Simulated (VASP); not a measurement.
# Rh (Fd-3m) in VASP: further runs, part 2 of 2

VASP 6.6.1.

## 3. Relaxation of cell and atoms, r2SCAN

This run uses another cell than the first one, of 18.56 Å³/atom.

Contents of POSCAR:

```
Rh
1.0
    0.0000000000      2.6478639740      2.6478639740
    2.6478639740      0.0000000000      2.6478639740
    2.6478639740      2.6478639740      0.0000000000
Rh
2
Direct
    0.1250000000      0.1250000000      0.1250000000
    0.8750000000      0.8750000000      0.8750000000
```

Contents of INCAR.step1:

```
SYSTEM = Rh
PREC     = Accurate       ! precision mode
ENCUT    = 680            ! plane-wave cutoff, eV
ISMEAR   = -1             ! smearing method
SIGMA    = 0.1            ! smearing width, eV
LREAL    = .FALSE.        ! projectors in reciprocal space
LASPH    = .TRUE.         ! aspherical terms in the spheres
NELM     = 120            ! most SCF steps
GGA      = PE             ! functional
ALGO     = Normal         ! electronic algorithm
EDIFF    = 1E-5           ! SCF threshold, eV
LWAVE    = .TRUE.         ! write WAVECAR
LCHARG   = .FALSE.        ! write CHGCAR
GGA_COMPAT= .FALSE.      
IBRION   = 2              ! ionic algorithm
ISIF     = 3              ! what is computed and relaxed
EDIFFG   = -0.005         ! ionic threshold
NELMIN   = 4            
NSW      = 100            ! ionic steps
```

Contents of INCAR.step2:

```
SYSTEM = Rh
PREC     = Accurate       ! precision mode
ENCUT    = 680            ! plane-wave cutoff, eV
EDIFF    = 1E-7           ! SCF threshold, eV
ISMEAR   = -1             ! smearing method
SIGMA    = 0.1            ! smearing width, eV
LREAL    = .FALSE.        ! projectors in reciprocal space
LASPH    = .TRUE.         ! aspherical terms in the spheres
NELM     = 120            ! most SCF steps
ALGO     = Normal         ! electronic algorithm
ISIF     = 3              ! what is computed and relaxed
LWAVE    = .FALSE.        ! write WAVECAR
LCHARG   = .FALSE.        ! write CHGCAR
METAGGA  = R2SCAN         ! meta-GGA
LMIXTAU  = .TRUE.       
IBRION   = 2              ! ionic algorithm
NSW      = 80             ! ionic steps
EDIFFG   = -0.01          ! ionic threshold
ISTART   = 1            
GGA_COMPAT= .FALSE.      
NELMIN   = 4
```

Contents of KPOINTS:

```
Automatic mesh
0
G
  10 10 10
  0 0 0
```

Potentials or basis: VASP PAW PBE potentials, release 64 (Rh_sv_GW).

On the command line:

```
$ cat potpaw_PBE.64/Rh_sv_GW/POTCAR > POTCAR
$ cp INCAR.step1 INCAR
$ mpirun -np 1 vasp_std > vasp.out
$ cp INCAR.step2 INCAR
$ mpirun -np 1 vasp_std > vasp.out
```

OUTCAR:

```text
SYSTEM = Rh
   PREC = Accurate
   ENCUT = 680
   EDIFF = 1E-7
   ISMEAR = -1
   LREAL = .FALSE.
   LASPH = .TRUE.
   NELM = 120
   ISIF = 3
   METAGGA = R2SCAN
   IBRION = 2
   NSW = 80
   EDIFFG = -0.01
   ISTART = 1
   NELMIN = 4

 ion  position               nearest neighbor table
   1  0.125  0.125  0.125-   2 2.29   2 2.29   2 2.29   2 2.29
   2  0.875  0.875  0.875-   1 2.29   1 2.29   1 2.29   1 2.29

  LATTYP: Found a face centered cubic cell.
 ALAT       =     5.2957279480

  Lattice vectors:

 A1 = (   0.0000000000,   2.6478639740,   2.6478639740)
 A2 = (   2.6478639740,   0.0000000000,   2.6478639740)
 A3 = (   2.6478639740,   2.6478639740,   0.0000000000)

Analysis of symmetry for initial positions (statically):
=====================================================================
 Subroutine PRICEL returns:
 Original cell was already a primitive cell.

 Routine SETGRP: Setting up the symmetry group for a
 face centered cubic supercell.

 Subroutine GETGRP returns: Found 48 space group operations
 (whereof 12 operations were pure point group operations)
 out of a pool of 48 trial point group operations.

The static configuration has the point symmetry D_3d.
 The point group associated with its full space group is O_h .

Analysis of symmetry for dynamics (positions and initial velocities):
=====================================================================
 Subroutine PRICEL returns:
 Original cell was already a primitive cell.

 Routine SETGRP: Setting up the symmetry group for a
 face centered cubic supercell.

 Subroutine GETGRP returns: Found 48 space group operations
 (whereof 12 operations were pure point group operations)
 out of a pool of 48 trial point group operations.

The dynamic configuration has the point symmetry D_3d.
 The point group associated with its full space group is O_h .

 Subroutine INISYM returns: Found 48 space group operations
 (whereof 12 operations are pure point group operations),
 and found     1 'primitive' translations

[... 133 lines left out ...]

 number of electron      34.0000008 magnetization

 Free energy of the ion-electron system (eV)
  ---------------------------------------------------
  ext. energy  EPLUGINS =         0.00000000
  ---------------------------------------------------
  free energy    TOTEN  =       -44.20215117 eV

  energy without entropy =      -44.11415194  energy(sigma->0) =      -44.15815156

------------------------ aborting loop because EDIFF is reached ----------------------------------------

  FORCE on cell =-STRESS in cart. coord.  units (eV):
  Direction    XX          YY          ZZ          XY          YZ          ZX
  --------------------------------------------------------------------------------------
  -------------------------------------------------------------------------------------
  Total        3.9731739      3.9731739      3.9731739      0.0000000      0.0000000     -0.0000000
  in kB      171.4474959    171.4474959    171.4474959      0.0000000      0.0000000     -0.0000000
  external PRESSURE =     171.4474959 kB  Pullay stress =       0.0000000 kB
[... 23 lines left out ...]
--------------------------------------- Ionic step        2  -------------------------------------------

 number of electron      34.0000008 magnetization

 E-fermi :   3.9070     XC(G=0): -10.9508

 val. band max:        3.8997615768   @ k =   0.2000   0.1000   0.0000
 cond. band min:       3.9178724061   @ k =   0.4000   0.4000   0.0000
 fundamental gap:      0.0181108293
 Fermi energy:         3.9070287578

 k-point     1 :       0.0000    0.0000    0.0000
  band No.  band energies     occupation
      1     -76.9437      2.00000
      2     -76.7564      2.00000
      3     -44.1368      2.00000
      4     -44.1368      2.00000
      5     -44.1368      2.00000
      6     -43.7230      2.00000
[... 632 lines left out ...]
  FREE ENERGIE OF THE ION-ELECTRON SYSTEM (eV)
  ---------------------------------------------------
  free  energy   TOTEN  =       -44.3793036111 eV

  energy  without entropy=      -44.2770112077  energy(sigma->0) =      -44.32815741

[... ionic steps 4 to 14 ...]

--------------------------------------- Ionic step       15  -------------------------------------------

 number of electron      34.0000000 magnetization

------------------------ aborting loop because EDIFF is reached ----------------------------------------
[... 67 lines left out ...]
--------------------------------------- Ionic step       17  -------------------------------------------

 number of electron      34.0000001 magnetization

 Free energy of the ion-electron system (eV)
  ---------------------------------------------------
  ext. energy  EPLUGINS =         0.00000000
  ---------------------------------------------------
  free energy    TOTEN  =       -44.37982497 eV

  energy without entropy =      -44.27837398  energy(sigma->0) =      -44.32909947

 E-fermi :   5.9195     XC(G=0): -12.0582

 val. band max:        5.9172734214   @ k =   0.5000   0.2000   0.0000
 cond. band min:       5.9352588320   @ k =   0.4000   0.4000   0.0000
 fundamental gap:      0.0179854106
 Fermi energy:         5.9194866111

 k-point     1 :       0.0000    0.0000    0.0000
  band No.  band energies     occupation
      1     -75.5218      2.00000
      2     -75.1473      2.00000
      3     -42.7913      2.00000
      4     -42.7913      2.00000
      5     -42.7913      2.00000
      6     -42.0876      2.00000
[... 596 lines left out ...]
  FREE ENERGIE OF THE ION-ELECTRON SYSTEM (eV)
  ---------------------------------------------------
  free  energy   TOTEN  =       -44.3798249707 eV

  energy  without entropy=      -44.2783739779  energy(sigma->0) =      -44.32909947

 reached required accuracy - stopping structural energy minimisation
```

OSZICAR.step1:

```text
N       E                     dE             d eps       ncg     rms          rms(c)
DAV:   1     0.807043792410E+03    0.80704E+03   -0.23822E+04  1974   0.228E+03
DAV:   2     0.763271273641E+02   -0.73072E+03   -0.70264E+03  1990   0.112E+03
[... 162 lines left out ...]
  23 F= -.10647161E+02 E0= -.10592379E+02  d E =-.365617E-05
       N       E                     dE             d eps       ncg     rms          rms(c)
DAV:   1    -0.106472295656E+02   -0.69629E-04   -0.15445E-03  2350   0.871E-01    0.132E-01
DAV:   2    -0.106471593472E+02    0.70218E-04   -0.38505E-04  2650   0.355E-01    0.386E-02
DAV:   3    -0.106471607582E+02   -0.14110E-05   -0.40646E-06  1002   0.339E-02    0.169E-02
DAV:   4    -0.106471632445E+02   -0.24864E-05   -0.28170E-06   992   0.294E-02
  24 F= -.10647163E+02 E0= -.10592403E+02  d E =-.578813E-05
```

Wall time 15 min (1 thread of Intel Xeon 6975P-C (Granite Rapids), shared host); peak memory 0.24 GiB.

What came out:

| Quantity | Value |
| --- | --- |
| Free energy | -44.3798 eV |
| Relaxed volume | 20.38 Å³/atom |
| Relaxed cell | a = 3.863 Å, b = 3.863 Å, c = 3.863 Å, α = 60.00°, β = 60.00°, γ = 60.00° |
| Space group after relaxing (to 0.1 Å) | Fd-3m (No. 227) |
| Energy gained by relaxing | 88.8 meV/atom |
| Ionic steps | 17 |
| Pressure after relaxing | 0.0 GPa |
| Band gap on the k mesh | zero (bands 17 and 18 overlap by 1.26 eV) |

Step by step:
```
step  energy change (eV)  largest force (eV/Å)  pressure (GPa)  volume (Å³)
   1              0.0000                0.0000           17.14        37.13
   2              0.3434                0.0000          -17.27        48.86
   3             -0.1772                0.0000           -0.77        40.98
   4             -0.1777                0.0000           -0.10        40.80
   5             -0.1776                0.0000            0.17        40.72
   6             -0.1777                0.0000            0.17        40.72
   7             -0.1777                0.0000            0.15        40.72
   8             -0.1777                0.0000            0.15        40.72
   9             -0.1777                0.0000            0.15        40.72
  10             -0.1777                0.0000            0.15        40.73
  11             -0.1777                0.0000            0.15        40.73
  12             -0.1777                0.0000            0.15        40.73
  13             -0.1777                0.0000            0.14        40.73
  14             -0.1777                0.0000            0.13        40.73
  15             -0.1777                0.0000            0.11        40.73
  16             -0.1777                0.0000            0.09        40.74
  17             -0.1777                0.0000            0.02        40.76
```

Final structure:
```
Rh
1.0
     0.00000    2.73153    2.73153
     2.73153    0.00000    2.73153
     2.73153    2.73153    0.00000
Rh
2
Direct
  0.12500 0.12500 0.12500
  0.87500 0.87500 0.87500
```

Caveat: the PAW data sets were made with another functional, which shifts forces and pressure a little.

## 4. Single point, r2SCAN

This run uses another cell than the first one, of 20.40 Å³/atom.

Contents of POSCAR:

```
Rh
1.0
    0.0000000000      2.7323897124      2.7323897124
    2.7323897124      0.0000000000      2.7323897124
    2.7323897124      2.7323897124      0.0000000000
Rh
2
Direct
    0.1250000000      0.1250000000      0.1250000000
    0.8750000000      0.8750000000      0.8750000000
```

Contents of INCAR.step1:

```
SYSTEM = Rh
PREC = Accurate
ENCUT = 550
ISMEAR = -1
SIGMA = 0.1
LREAL = .False.
LASPH = .True.
NELM = 120
NBANDS = 22
GGA = PE
ALGO = Normal
EDIFF = 1E-5
LWAVE = .True.
LCHARG = .False.
GGA_COMPAT = .False.
```

Contents of INCAR.step2:

```
SYSTEM = Rh
PREC = Accurate
ENCUT = 550
EDIFF = 1E-6
ISMEAR = -1
SIGMA = 0.1
LREAL = .False.
LASPH = .True.
NELM = 120
ALGO = Normal
ISIF = 2
LWAVE = .False.
LCHARG = .False.
METAGGA = R2SCAN
LMIXTAU = .True.
NBANDS = 22
ISTART = 1
GGA_COMPAT = .False.
```

Contents of KPOINTS:

```
Automatic mesh
0
Gamma
  5 5 5
  0 0 0
```

Potentials or basis: VASP PAW PBE potentials, release 64 (Rh_pv).

On the command line:

```
$ cat potpaw_PBE.64/Rh_pv/POTCAR > POTCAR
$ cp INCAR.step1 INCAR
$ mpirun -np 1 vasp_std > vasp.out
$ cp INCAR.step2 INCAR
$ mpirun -np 1 vasp_std > vasp.out
```

Run time: 41 s. Hardware: 1 thread of Intel Xeon 8481C, shared host; peak memory 0.17 GiB.

It converged, with:

```
Free energy            : -46.0986 eV
Pressure               : 0.9 GPa
Band gap on the k mesh : zero (bands 15 and 16 overlap by 0.76 eV)
```

Levels at points of the mesh, in eV from the Fermi level:
```csv
k point,band 12,band 13,band 14,band 15,band 16,band 17,band 18,band 19
"(0.00, 0.00, 0.00)",-4.26,-1.56,-1.56,-1.56,0.31,0.31,13.12,13.25
```

Caveat: the k points lie up to 0.40 Å⁻¹ apart, too coarse for converged energies and pressures of a metal; the PAW data sets were made with another functional, which shifts forces and pressure a little.

## 5. Summary

```csv
task,potentials or basis,spin,cell,k mesh,cutoff (eV),smearing,gap on the mesh (eV),pressure (GPa)
single point,"VASP PAW PBE potentials, release 64 (Rh_pv)","collinear, ferromagnetic start","a = 3.963 Å, angles 60.0°, 2 atoms",11 × 11 × 11,520,fermi-dirac 0.05 eV,none,-8.9
relaxation of cell and atoms,"VASP PAW PBE potentials, release 64 (Rh_sv_GW)",off,"relaxed from a = 3.745 Å, angles 60.0°, 2 atoms",10 × 10 × 10,680,fermi-dirac 0.1 eV,none,0.0
single point,"VASP PAW PBE potentials, release 64 (Rh_pv)",off,"a = 3.864 Å, angles 60.0°, 2 atoms",5 × 5 × 5,550,fermi-dirac 0.1 eV,none,0.9
```

Alike in all rows: level r2SCAN.

Caveats: some runs use coarse meshes; the PAW data sets were made with another functional, which shifts forces and pressure a little; the cell stands under tension (at least some runs).

Absolute energies hang on the potentials; compare differences alone.

The gap in the log of VASP goes by the Fermi energy; the results here count the filled bands.